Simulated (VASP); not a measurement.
# InSb in VASP: a series of runs

InSb is run at these levels: PBE+D3(BJ); tasks: single point.

Program: VASP 6.6.1. These are calculated values, not measurements. Logs are shortened: lines on timing, memory, paths and dates and some standing lists are left out, and cuts for length are marked.

### Step 1. The cell of the first run

The cell holds a slab with vacuum, 4 atoms: a = 4.645 Å, b = 4.645 Å, c = 19.049 Å, α = 90.00°, β = 90.00°, γ = 120.00°.

### Step 2. Single point, PBE+D3(BJ) (layers slid over each other, then relaxed in part)

The input, INCAR:

```
SYSTEM = InSb
ALGO     = Normal         ! electronic algorithm
DIPOL    = 0.5 0.5 0.353
EDIFF    = 1E-6           ! SCF threshold, eV
ENCUT    = 400            ! plane-wave cutoff, eV
GGA      = PE             ! functional
GGA_COMPAT= .False.      
IDIPOL   = 3            
ISIF     = 2              ! what is computed and relaxed
ISMEAR   = 0              ! smearing method
IVDW     = 12             ! dispersion correction
LASPH    = .True.         ! aspherical terms in the spheres
LCHARG   = .False.        ! write CHGCAR
LDIPOL   = .True.       
LREAL    = .False.        ! projectors in reciprocal space
LWAVE    = .False.        ! write WAVECAR
NBANDS   = 26             ! bands
NELM     = 120            ! most SCF steps
NELMDL   = -8           
PREC     = Accurate       ! precision mode
SIGMA    = 0.05           ! smearing width, eV
```

The input, KPOINTS:

```
k-points
0
Gamma
  6 6 1
  0 0 0
```

The input, POSCAR:

```
InSb
1.0
    4.6453220953      0.0000000000      0.0000000000
   -2.3226610477      4.0229669433      0.0000000000
    0.0000000000      0.0000000000     19.0491157136
In Sb
2 2
Direct
    0.3333333333      0.6666666667      0.2964918775
    0.3333333333      1.6666666667      0.4780598351
    0.6666666667      0.3333333333      0.2362314381
    0.6666666667      1.3333333333      0.4008944441
```

Potentials or basis: VASP PAW PBE potentials, release 64 (In_d, Sb).

Started as:

```sh
$ cat potpaw_PBE.64/In_d/POTCAR potpaw_PBE.64/Sb/POTCAR > POTCAR
$ mpirun -np 1 vasp_std > vasp.out
```

OUTCAR:

```text
SYSTEM = InSb
   EDIFF = 1E-6
   ENCUT = 400
   GGA = PE
   ISIF = 2
   ISMEAR = 0
   IVDW = 12
   LASPH = .True.
   LREAL = .False.
   NELM = 120
   NELMDL = -8
   PREC = Accurate
 IVDW          = 12

 ion  position               nearest neighbor table
   1  0.333  0.667  0.296-   3 2.92   3 2.92   3 2.92   4 3.34   4 3.34   4 3.34   2 3.46
   2  0.333  0.667  0.478-   4 3.06   4 3.06   4 3.06   1 3.46
   3  0.667  0.333  0.236-   1 2.92   1 2.92   1 2.92   4 3.14
   4  0.667  0.333  0.401-   2 3.06   2 3.06   2 3.06   3 3.14   1 3.34   1 3.34   1 3.34

  LATTYP: Found a hexagonal cell.
 ALAT       =     4.6453220953
 C/A-ratio  =     4.1007093422

  Lattice vectors:

 A1 = (   4.6453220953,   0.0000000000,   0.0000000000)
 A2 = (  -2.3226610477,   4.0229669433,   0.0000000000)
 A3 = (   0.0000000000,   0.0000000000,  19.0491157136)

Analysis of symmetry for initial positions (statically):
=====================================================================
 Subroutine PRICEL returns:
 Original cell was already a primitive cell.

 Routine SETGRP: Setting up the symmetry group for a
 hexagonal supercell.

 Subroutine GETGRP returns: Found  6 space group operations
 (whereof  6 operations were pure point group operations)
 out of a pool of 24 trial point group operations.

The static configuration has the point symmetry C_3v.

Analysis of symmetry for dynamics (positions and initial velocities):
=====================================================================
 Subroutine PRICEL returns:
 Original cell was already a primitive cell.

 Routine SETGRP: Setting up the symmetry group for a
 hexagonal supercell.

 Subroutine GETGRP returns: Found  6 space group operations
 (whereof  6 operations were pure point group operations)
 out of a pool of 24 trial point group operations.

The dynamic configuration has the point symmetry C_3v.

 Subroutine INISYM returns: Found  6 space group operations
 (whereof  6 operations are pure point group operations),
 and found     1 'primitive' translations

----------------------------------------------------------------------------------------

                                     Primitive cell

  volume of cell :     355.9894

  direct lattice vectors                    reciprocal lattice vectors
     4.645322095  0.000000000  0.000000000     0.215270326  0.124286380  0.000000000
    -2.322661048  4.022966943  0.000000000     0.000000000  0.248572761  0.000000000
     0.000000000  0.000000000 19.049115714     0.000000000  0.000000000  0.052495875

  length of vectors
     4.645322095  4.645322095 19.049115714     0.248572761  0.248572761  0.052495875

  position of ions in fractional coordinates (direct lattice)
     0.333333333  0.666666667  0.296491878
     0.333333333  0.666666667  0.478059835
     0.666666667  0.333333333  0.236231438
     0.666666667  0.333333333  0.400894444

  ion indices of the primitive-cell ions
   primitive index   ion index
                 1           1
                 2           2
                 3           3
                 4           4

----------------------------------------------------------------------------------------

 KPOINTS: k-points

Automatic generation of k-mesh.
 Grid dimensions read from file:
 generate k-points for:    6    6    1

 Generating k-lattice:

  Cartesian coordinates                     Fractional coordinates (reciprocal lattice)
     0.035878388  0.020714397  0.000000000     0.166666667  0.000000000  0.000000000
     0.000000000  0.041428793  0.000000000     0.000000000  0.166666667  0.000000000
     0.000000000  0.000000000  0.052495875     0.000000000  0.000000000  1.000000000

  Length of vectors
     0.041428793  0.041428793  0.052495875

  Shift w.r.t. Gamma in fractional coordinates (k-lattice)
     0.000000000  0.000000000  0.000000000

 Subroutine IBZKPT returns following result:
 ===========================================

 Found      7 irreducible k-points:

 Following reciprocal coordinates:
            Coordinates               Weight
  0.000000  0.000000  0.000000      1.000000
  0.166667 -0.000000  0.000000      6.000000
  0.333333 -0.000000  0.000000      6.000000
  0.500000 -0.000000  0.000000      3.000000
  0.166667  0.166667  0.000000      6.000000
  0.333333  0.166667  0.000000     12.000000
  0.333333  0.333333  0.000000      2.000000
   k-points           NKPTS =      7   k-points in BZ     NKDIM =      7   number of bands    NBANDS=     26
   number of dos      NEDOS =    301   number of ions     NIONS =      4
   total plane-waves  NPLWV = 113400
   dimension x,y,z NGX =    30 NGY =   30 NGZ =  126
   dimension x,y,z NGXF=    60 NGYF=   60 NGZF=  252
   ions per type =               2   2
   NGX,Y,Z   is equivalent  to a cutoff of  10.74, 10.74, 11.00 a.u.
   NGXF,Y,Z  is equivalent  to a cutoff of  21.47, 21.47, 21.99 a.u.
 SYSTEM =  InSb
   PREC   = accura    normal or accurate (medium, high low for compatibility)
   ISTART =      0    job   : 0-new  1-cont  2-samecut
   ICHARG =      2    charge: 1-file 2-atom 10-const
   ISPIN  =      1    spin polarized calculation?
   LNONCOLLINEAR =      F non collinear calculations
   LSORBIT =      F    spin-orbit coupling
   LASPH  =      T    aspherical Exc in radial PAW
   ENCUT  =  400.0 eV  29.40 Ry    5.42 a.u.   7.58  7.58 31.06*2*pi/ulx,y,z
   NELM   =    120;   NELMIN=  2; NELMDL= -8     # of ELM steps
   EDIFF  = 0.1E-05   stopping-criterion for ELM
   LREAL  =      F    real-space projection
   EDIFFG = 0.1E-04   stopping-criterion for IOM
   NSW    =      0    number of steps for IOM
   IBRION =     -1    ionic relax: 0-MD 1-quasi-New 2-CG
   NFREE  =      0    steps in history (QN), initial steepest desc. (CG)
   ISIF   =      2    stress and relaxation
   ISYM   =      2    0-nonsym 1-usesym 2-fastsym
   POTIM  = 0.5000    time-step for ionic-motion
   TEBEG  =    0.0;   TEEND  =   0.0 temperature during run
   PSTRESS=    0.0 pullay stress
   NELECT =      36.0000    total number of electrons
   NUPDOWN=      -1.0000    fix difference up-down
   EMIN   =  10.00;   EMAX   =-10.00  energy-range for DOS
   EFERMI =   0.00;   METHOD = LEGACY
   ISMEAR =     0;   SIGMA  =   0.05  broadening in eV -4-tet -1-fermi 0-gaus
   EFERMI_NEDOS =   21; number of points for ismear=-14 and -15
   IALGO  =     38    algorithm
   IMIX   =      4    mixing-type and parameters
     AMIX     =   0.40;   BMIX     =  1.00
     AMIX_MAG =   1.60;   BMIX_MAG =  1.00
  volume/ion in A,a.u.               =      89.00       600.58
  Fermi-wavevector in a.u.,A,eV,Ry     =   0.762717  1.441326  7.915011  0.581737
  Thomas-Fermi vector in A             =   1.862240
   LORBIT       =      0    0 simple, 1 ext, 2 COOP (PROOUT), +10 PAW based schemes
   GGA     = PE    functional components
   LHFCALC =     F    Hartree Fock is set to
   AEXX    =    0.0000 exact exchange contribution
   IVDW    =    12    specifies the selected vdW correction
   LEPSILON=     F    determine dielectric tensor
   LRPA    =     F    only Hartree local field effects (RPA)
 non-spin polarized calculation
 Gauss-broadening in eV      SIGMA  =   0.05
  energy-cutoff  :      400.00
  volume of cell :      355.99
 maximum number of plane-waves:      6493
   NGX = 15   NGY = 15   NGZ = 63

 dipolmoment           0.000000      0.000000     -0.000927 electrons x Angstroem

 number of electron      35.9999998 magnetization

 dipolmoment           0.000000      0.000000      0.008790 electrons x Angstroem

 Free energy of the ion-electron system (eV)
  ---------------------------------------------------
  ext. energy  EPLUGINS =         0.00000000
  ---------------------------------------------------
  free energy    TOTEN  =       -12.49407552 eV

  energy without entropy =      -12.48978986  energy(sigma->0) =      -12.49193269

 E-fermi :  -0.6006     XC(G=0):  -4.0302

 val. band max:       -0.6158456462   @ k =   0.1667  -0.0000   0.0000
 cond. band min:      -0.4497429975   @ k =   0.3333  -0.0000   0.0000
 fundamental gap:      0.1661026487
 Fermi energy:        -0.6006180692

 k-point     1 :       0.0000    0.0000    0.0000
  band No.  band energies     occupation
      1     -15.2616      2.00000
      2     -15.2616      2.00000
      3     -15.2480      2.00000
      4     -15.2161      2.00000
      5     -15.2161      2.00000
      6     -14.7350      2.00000
[... 18 lines left out ...]
     25       3.2001      0.00000
     26       3.3412      0.00000

 k-point     2 :       0.1667   -0.0000    0.0000
  band No.  band energies     occupation
      1     -15.2756      2.00000
      2     -15.2568      2.00000
      3     -15.2380      2.00000
      4     -15.2211      2.00000
      5     -15.2157      2.00000
      6     -14.7431      2.00000
[... 18 lines left out ...]
     25       3.3467      0.00000
     26       3.6026      0.00000

 k-point     3 :       0.3333   -0.0000    0.0000
  band No.  band energies     occupation
      1     -15.2949      2.00000
      2     -15.2488      2.00000
      3     -15.2341      2.00000
      4     -15.2236      2.00000
      5     -15.2133      2.00000
      6     -14.7579      2.00000
[... 18 lines left out ...]
     25       4.2801      0.00000
     26       4.4740      0.00000

 k-point     4 :       0.5000   -0.0000    0.0000
  band No.  band energies     occupation
      1     -15.3036      2.00000
      2     -15.2459      2.00000
      3     -15.2385      2.00000
      4     -15.2194      2.00000
      5     -15.2109      2.00000
      6     -14.7650      2.00000
[... 18 lines left out ...]
     25       4.4967      0.00000
     26       5.4456      0.00000

 k-point     5 :       0.1667    0.1667    0.0000
  band No.  band energies     occupation
      1     -15.2888      2.00000
      2     -15.2520      2.00000
      3     -15.2302      2.00000
      4     -15.2272      2.00000
      5     -15.2145      2.00000
      6     -14.7532      2.00000
[... 18 lines left out ...]
     25       3.9501      0.00000
     26       4.1390      0.00000

 k-point     6 :       0.3333    0.1667    0.0000
  band No.  band energies     occupation
      1     -15.3000      2.00000
      2     -15.2484      2.00000
      3     -15.2347      2.00000
      4     -15.2220      2.00000
      5     -15.2133      2.00000
      6     -14.7625      2.00000
[... 18 lines left out ...]
     25       4.3890      0.00000
     26       4.7626      0.00000

 k-point     7 :       0.3333    0.3333    0.0000
  band No.  band energies     occupation
      1     -15.3004      2.00000
      2     -15.2495      2.00000
      3     -15.2325      2.00000
      4     -15.2214      2.00000
      5     -15.2166      2.00000
      6     -14.7633      2.00000
[... 18 lines left out ...]
     25       4.4112      0.00000
     26       4.6150      0.00000

------------------------ aborting loop because EDIFF is reached ----------------------------------------

 vacuum level on the upper side and lower side of the slab       (xc-potential included)        -0.100        -0.159

 Edisp (eV)   -0.92873

 E8    (eV) :    -0.4650

  FORCE on cell =-STRESS in cart. coord.  units (eV):
  Direction    XX          YY          ZZ          XY          YZ          ZX
  --------------------------------------------------------------------------------------
  -------------------------------------------------------------------------------------
  Total      -1.61894    -1.61894     0.00919     0.00000     0.00000     0.00000
  in kB      -7.28627    -7.28627     0.04137     0.00000     0.00000     0.00000
  external pressure =       -4.84 kB  Pullay stress =        0.00 kB

 VOLUME and BASIS-vectors are now :
 -----------------------------------------------------------------------------
  energy-cutoff  :      400.00
  volume of cell :      355.99
      direct lattice vectors                 reciprocal lattice vectors
     4.645322095  0.000000000  0.000000000     0.215270326  0.124286380  0.000000000
    -2.322661048  4.022966943  0.000000000     0.000000000  0.248572761  0.000000000
     0.000000000  0.000000000 19.049115714     0.000000000  0.000000000  0.052495875

 POSITION                                       TOTAL-FORCE (eV/Angst)
 -----------------------------------------------------------------------------------
     -0.00000      2.68198      5.64791        -0.000000      0.000000      0.003258
     -0.00000      2.68198      9.10662         0.000000      0.000000      0.002228
      2.32266      1.34099      4.50000        -0.000000     -0.000000     -0.019759
      2.32266      1.34099      7.63668        -0.000000      0.000000      0.014272
 -----------------------------------------------------------------------------------
    total drift:                                0.000001     -0.000000      0.001247

  FREE ENERGIE OF THE ION-ELECTRON SYSTEM (eV)
  ---------------------------------------------------
  free  energy   TOTEN  =       -13.4228033176 eV

  energy  without entropy=      -13.4185176647  energy(sigma->0) =      -13.42066049

 vacuum level on the upper side and lower side of the slab         3.525         3.479
```

It took 1.9 min on 1 thread of Intel Xeon (Emerald Rapids), shared host; peak memory 0.34 GiB.

What came out:

* Free energy: -13.4228 eV
* Largest force: 0.020 eV/Å
* Band gap on the k mesh: zero (bands 18 and 19 overlap by 0.42 eV)
* Dispersion energy per atom: -0.232 eV

Forces on the atoms (eV/Å):
```
In   0.000  0.000  0.003
In   0.000  0.000  0.002
Sb   0.000  0.000 -0.020
Sb   0.000  0.000  0.014
```

Caveat: the cell differs from its parent crystal (layers slid over each other, then relaxed in part); spin-orbit coupling is left out, which moves the levels of the heavy elements.

### Step 3. Single point, PBE+D3(BJ)

The input, INCAR:

```
ALGO = Normal ; DIPOL = 0.5 0.5 0.359
EDIFF = 1E-6 ; ENCUT = 400
GGA = PE ; GGA_COMPAT = F
IDIPOL = 3 ; ISIF = 2
ISMEAR = 0 ; IVDW = 12
LASPH = T ; LCHARG = F
LDIPOL = T ; LREAL = F
LWAVE = F ; NBANDS = 26
NELM = 120 ; NELMDL = -8
PREC = Accurate ; SIGMA = 0.05
```

The input, KPOINTS:

```
k-points
0
Gamma
  6 6 1
```

The input, POSCAR:

```
InSb
1.0
    4.6453220953      0.0000000000      0.0000000000
   -2.3226610477      4.0229669433      0.0000000000
    0.0000000000      0.0000000000     19.0491157136
In Sb
2 2
Direct
    0.3333333333      0.6666666667      0.2809204139
    0.0000000000      1.0000000000      0.4814022370
    0.6666666667      0.3333333333      0.2362314381
    0.3333333333      0.6666666667      0.4386596988
```

Potentials or basis: VASP PAW PBE potentials, release 64 (In_d, Sb).

Started as:

```sh
$ cat potpaw_PBE.64/In_d/POTCAR potpaw_PBE.64/Sb/POTCAR > POTCAR
$ mpirun -np 1 vasp_std > vasp.out
```

Wall time 2.4 min (1 thread of Intel Xeon (Emerald Rapids), shared host); peak memory 0.34 GiB.

The run converged. Its results:

| Quantity | Value |
| --- | --- |
| Free energy | -13.5546 eV |
| Largest force | 0.009 eV/Å |
| Band gap on the k mesh | 0.11 eV |
| Dispersion energy per atom | -0.218 eV |

Forces on the atoms (eV/Å):
```
In   0.000  0.000  0.006
In   0.000  0.000  0.005
Sb   0.000  0.000 -0.001
Sb   0.000  0.000 -0.009
```

Levels at points of the mesh, in eV from the valence-band top:
```tsv
k point	band 14	band 15	band 16	band 17	band 18	band 19	band 20	band 21	band 22	band 23
(0.00, 0.00, 0.00)	-1.88	-1.06	-1.06	0.00	0.00	0.11	0.70	1.70	3.11	3.11
(0.50, 0.00, 0.00)	-5.15	-2.20	-2.14	-1.12	-0.87	0.50	1.29	1.83	2.77	4.62
```

Caveat: semilocal functionals underestimate gaps, and a narrow one can read as zero; spin-orbit coupling is left out, which moves the levels of the heavy elements.

The gap in the log of VASP goes by the Fermi energy; the results here count the filled bands.